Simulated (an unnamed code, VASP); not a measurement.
# GeCl2: VASP beside the unnamed code

```
Ge Cl
1.0
     0.00000    4.18680    4.18680
     4.18680    0.00000    4.18680
     4.18680    4.18680    0.00000
Ge Cl
2 4
Direct
  0.75000 0.75000 0.75000
  0.50000 0.50000 0.50000
  0.62500 0.62500 0.62500
  0.62500 0.62500 0.12500
  0.62500 0.12500 0.62500
  0.12500 0.62500 0.62500
```

Alike in both runs: task relaxation of cell and atoms; functional PBE; k mesh 4 × 4 × 4; occupations gaussian, width 0.1 eV; no spin polarisation.

|  | VASP | unnamed code |
| --- | --- | --- |
| version | VASP 6.6.1 | unnamed code |
| potentials or method | VASP PAW PBE potentials, release 64 (Ge_d, Cl) | scalar-relativistic, plane waves, PAW |
| plane-wave cutoff (eV) | 600 | 420 |
| valence electrons in the cell | 56 | 56 |

|  | VASP | unnamed code | unnamed code less VASP |
| --- | --- | --- | --- |
| gap on the k mesh at the Fermi level, each at its own relaxed structure (eV) | 0.58 | 0.53 | -0.056 |
| relaxed volume (Å³/atom) | 65.17 | 64.55 | -0.619 |
| relaxed length of the cell vector where the two differ most in proportion (Å) | 8.208 | 8.182 | -0.0261 |

Noted on VASP's run: the volume moved by over 15 %.

Cost of the runs:

- unnamed code: 61 s of wall time on 1 thread of an Arm Neoverse V1, started by `dft run input.yaml --threads 1 --pin off --max-ram 2048MiB --backend cpu --events-out ev --progress --plain --runs-dir out`.

Each time is that of a single run on a host shared with other jobs, which can slow it. The unnamed code's time covers its whole relaxation, of 12 steps. The unnamed code was a development build.
